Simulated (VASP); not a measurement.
Input of a VASP 6.6.1 run:

File INCAR:

```
PREC     = Accurate       # precision mode
ENCUT    = 520            # plane-wave cutoff, eV
EDIFF    = 1E-6           # SCF threshold, eV
ISMEAR   = -1             # smearing method
SIGMA    = 0.15           # smearing width, eV
LREAL    = F              # projectors in reciprocal space
LASPH    = T              # aspherical terms in the spheres
NELM     = 80             # most SCF steps
ALGO     = Fast           # electronic algorithm
ISIF     = 2              # what is computed and relaxed
LWAVE    = F              # write WAVECAR
LCHARG   = F              # write CHGCAR
NBANDS   = 19             # bands
```

Contents of KPOINTS:

```
regular mesh
0
Gamma
  18 18 10
```

File POSCAR:

```
Ti
1.0
    2.8647332339      0.0000000000      0.0000000000
   -1.4323666170      2.4809317556      0.0000000000
    0.0000000000      0.0000000000      4.5459911018
Ti
2
Direct
    0.3333333333      0.6666666667      0.2500000000
    0.6666666667      0.3333333333      0.7500000000
```

Potentials or basis: VASP PAW LDA potentials, release 64 (Ti_sv).

Launch:

```console
$ cat potpaw_LDA.64/Ti_sv/POTCAR > POTCAR
$ mpirun -np 1 vasp_std > vasp.out
```

Q: What does it give for the pressure?

A: 0.0 GPa.

Q: Predict the band gap on the k mesh.

A: Zero (bands 12 and 13 overlap by 1.15 eV).

Time and hardware: the LDA single point behind this (2 atoms in its input) took 5.5 min of wall time on one MPI rank of Intel Xeon 6975P-C (Granite Rapids). The host was shared with other jobs, which can slow a run.
